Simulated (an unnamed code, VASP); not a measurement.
**Two plane-wave programs on MgO**

```
Mg O
1.0
     3.45106    0.00000    0.00000
    -1.72553    2.98871    0.00000
     0.00000    0.00000    4.13770
Mg O
2 2
Direct
  0.66667 0.33333 0.75000
  0.33333 0.66667 0.25000
  0.66667 0.33333 0.25000
  0.33333 0.66667 0.75000
```

Alike in both runs: task relaxation of cell and atoms; functional LDA; k mesh 6 × 6 × 6; no spin polarisation.

|  | VASP | unnamed code |
| --- | --- | --- |
| version | VASP 6.6.1 | unnamed code |
| potentials or method | VASP PAW LDA potentials, release 64 (Mg, O) | scalar-relativistic, plane waves, PAW |
| plane-wave cutoff (eV) | 600 | 420 |
| occupations | gaussian, width 0.01 eV | fixed |
| valence electrons in the cell | 16 | 32 |

VASP gave:

* gap on the k mesh at the Fermi level, each at its own relaxed structure (eV): 3.56
* relaxed volume (Å³/atom): 10.53
* relaxed length of the cell vector where the two differ most in proportion (Å): 3.434

What did the unnamed code give for the same quantities?

gap on the k mesh at the Fermi level, each at its own relaxed structure (eV): 3.49; relaxed volume (Å³/atom): 10.67; relaxed length of the cell vector where the two differ most in proportion (Å): 3.451.

LDA's correlation is that of Perdew and Zunger in VASP and of Perdew and Wang (1992) in the unnamed code. VASP's potentials hold 16 valence electrons a cell and the unnamed code's 32, so a difference there can come from the potentials and not from the codes.

Cost of the runs:

|  | VASP | unnamed code |
| --- | --- | --- |
| wall time | not given | 2.5 s |
| run on | 1 core | 1 thread |
| processor | Intel Xeon 8259CL | Intel Xeon Platinum 8488C (Sapphire Rapids) |
| launch command | `mpirun -np 1 vasp_std > vasp.out` | `dft run input.yaml --threads 1 --pin off --max-ram 3072MiB --backend cpu --events-out ev --progress --plain --runs-dir out` |

Each run was timed once on a host shared with other jobs, which can slow it. The unnamed code's time covers its whole relaxation, of 3 steps. The unnamed code was a development build. These times show the scale of the cost.
